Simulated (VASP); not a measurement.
Input of a VASP 6.6.1 run:

The input INCAR:

```
SYSTEM = Si
PREC = Accurate
ENCUT = 520
EDIFF = 1E-7
ISMEAR = 0
SIGMA = 0.15
LREAL = .False.
LASPH = .True.
NELM = 60
ALGO = Normal
ISIF = 2
LWAVE = .False.
LCHARG = .True.
LELF = .True.
LVHAR = .True.
NBANDS = 26
```

The input KPOINTS:

```
Automatic mesh
0
Gamma
  8 8 8
  0 0 0
```

The input POSCAR:

```
Si
1.0
   -3.1195098161      3.1195098161      3.2836945433
    3.1195098161     -3.1195098161      3.2836945433
    3.1195098161      3.1195098161     -3.2836945433
Si
8
Direct
    0.2044837085      0.2044837085      0.2044837085
    0.5000000000      0.0000000000      0.2955162915
    0.2955162915      0.5000000000      0.0000000000
    0.0000000000      0.2955162915      0.5000000000
    0.7955162915      0.7955162915      0.7955162915
    0.5000000000      0.0000000000      0.7044837085
    0.7044837085      0.5000000000      0.0000000000
    0.0000000000      0.7044837085      0.5000000000
```

Potentials or basis: VASP PAW LDA potentials, release 64 (Si).

Run with:

```sh
$ cat potpaw_LDA.64/Si/POTCAR > POTCAR
$ mpirun -np 1 vasp_std > vasp.out
```

(1) Predict the largest force.

(2) What does it give for the pressure?

(3) What does it give for the band gap on the k mesh?

Results:

(1) 0.757 eV/Å.

(2) 13.5 GPa.

(3) zero (bands 16 and 17 overlap by 0.47 eV).

Caveat: the cell differs from its parent crystal (strain -0.0500 x Voigt [1, 1, 0, 0, 0, 0]); the stress differs along the axes, from 7 to 17 GPa; semilocal functionals underestimate gaps, and a narrow one can read as zero.

Cost: the LDA single point behind this (8 atoms in its input) took 4.3 min of wall time on one MPI rank of Intel Xeon Platinum 8488C (Sapphire Rapids). The host was shared with other jobs.
